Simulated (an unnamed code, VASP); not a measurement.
## BN: VASP beside the unnamed code

File POSCAR:

```
BN
1.0
    0.0000000000      1.8130010000      1.7586109700
    1.8130010000      0.0000000000      1.7586109700
    1.8130010000      1.8130010000      0.0000000000
B N
1 1
Direct
    0.0000000000      0.0000000000      0.0000000000
    0.7500000000      0.7500000000      0.7500000000
```

The input INCAR.step1:

```
PREC = Accurate ; ENCUT = 1460
ISMEAR = 0 ; SIGMA = 0.05
LREAL = False ; LASPH = True
NELM = 120 ; NBANDS = 11
GGA = PE ; ALGO = Normal
EDIFF = 1E-5 ; LWAVE = True
LCHARG = False ; GGA_COMPAT = False
```

INCAR.step2

```
PREC = Accurate ; ENCUT = 1460
EDIFF = 1E-6 ; ISMEAR = 0
SIGMA = 0.05 ; LREAL = False
LASPH = True ; NELM = 120
ALGO = Normal ; ISIF = 2
LWAVE = False ; LCHARG = True
METAGGA = R2SCAN ; LMIXTAU = True
LELF = True ; LVHAR = True
NBANDS = 11 ; ISTART = 1
GGA_COMPAT = False
```

File KPOINTS:

```
regular mesh
0
Gamma
  12 12 12
```

Input for the unnamed code:

```yaml
crystal:
  lattice:
    - [0.0, 1.813001, 1.75861097]
    - [1.813001, 0.0, 1.75861097]
    - [1.813001, 1.813001, 0.0]
  atoms:
    - { symbol: B, position: [0.0, 0.0, 0.0] }
    - { symbol: "N", position: [0.75, 0.75, 0.75] }
basis:
  ecutwfc: 500
kpoints:
  mp_grid: { grid: [12, 12, 12] }
hamiltonian:
  xc: r2scan
scf:
  occupations: { method: gaussian, width: 0.05 }
output:
  forces: true
  stress: true
  eigenvalues: true
```

Change from the starting cell: strain +0.000 along x and y, -0.030 along z, atoms carried along.

Alike in both runs: task single point; functional r2SCAN; k mesh 12 × 12 × 12; occupations gaussian, width 0.05 eV; no spin polarisation.

```csv
,VASP,unnamed code
version,VASP 6.6.1,unnamed code
potentials or method,"VASP PAW PBE potentials, release 64 (B_h, N_h)","scalar-relativistic, plane waves, PAW"
plane-wave cutoff (eV),1460,500
valence electrons in the cell,8,8
```

|  | VASP | unnamed code | unnamed code less VASP |
| --- | --- | --- | --- |
| gap on the k mesh at the Fermi level (eV) | 4.46 | 4.47 | +0.006 |
| least direct gap on the mesh (eV) | 9.32 | 9.34 | +0.017 |
| pressure (GPa) | 6.4 | 6.8 | +0.49 |
| traceless stress, the component that is largest in VASP (GPa) | 12.82 | 12.79 | -0.036 |

VASP's potentials were made for PBE, not for r2SCAN.

Time and hardware:

- unnamed code: 7.3 s of wall time on 1 thread of an Intel Xeon at 2.5 GHz (Skylake/Cascade Lake), started by `dft run input.yaml --threads 1 --pin off --max-ram 2560MiB --backend cpu --events-out ev --progress --plain --runs-dir out`.

Each time is that of a single run on a host shared with other jobs, which can slow it. A time includes anything else that the run computed. The unnamed code was a development build. These times show the scale of the cost.
